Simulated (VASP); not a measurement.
C:

```
C
1.0
     1.91475    0.00000    0.00000
     0.00000    1.91475    0.00000
     0.00000    0.00000    1.91475
C
1
Direct
  0.00000 0.00000 0.00000
```

```yaml
Program: VASP 6.6.1
Task: relaxation of cell and atoms
Functional: PBE
Potentials_or_basis: VASP PAW PBE potentials, release 64 (C)
Cutoff: 600 eV
k_mesh: 20 × 20 × 20
Occupations: fermi-dirac, width 0.08 eV
Spin: no spin polarisation
```

At the start: pressure -46.7 GPa; volume 7.02 Å³/atom.

**Question.** Where does the relaxation end?

**Answer.** Over 15 steps the energy falls by 252.0 meV/atom and the volume is 5.60 Å³/atom (-20.3 %); space group Pm-3m (No. 221, to 0.1 Å) before and after.

The path:
```tsv
step	energy change (eV)	largest force (eV/Å)	pressure (GPa)	volume (Å³)
1	0.0000	0.0000	-46.74	7.02
2	-0.2099	0.0000	31.54	5.14
3	-0.2521	0.0000	0.24	5.59
4	-0.2520	0.0000	-1.11	5.62
5	-0.2520	0.0000	-1.08	5.61
6	-0.2520	0.0000	-0.98	5.61
7	-0.2520	0.0000	-0.98	5.61
8	-0.2520	0.0000	-0.98	5.61
9	-0.2520	0.0000	-0.97	5.61
10	-0.2520	0.0000	-0.96	5.61
11	-0.2520	0.0000	-0.93	5.61
12	-0.2520	0.0000	-0.88	5.61
13	-0.2520	0.0000	-0.77	5.61
14	-0.2520	0.0000	-0.55	5.61
15	-0.2520	0.0000	-0.12	5.60
```

Final structure:
```xyz
1
Lattice="1.7756 0.0000 0.0000 0.0000 1.7756 0.0000 0.0000 0.0000 1.7756" Properties=species:S:1:pos:R:3 pbc="T T T"
C     0.0000    0.0000    0.0000
```

Caveat: the volume moved by over 15 % at a fixed basis, so the end points are rough.

The PBE cell relaxation behind this needed 32 s of wall time on one MPI rank of Intel Xeon 8481C. Command: `mpirun -np 1 vasp_std > vasp.out`. The host was shared with other jobs.
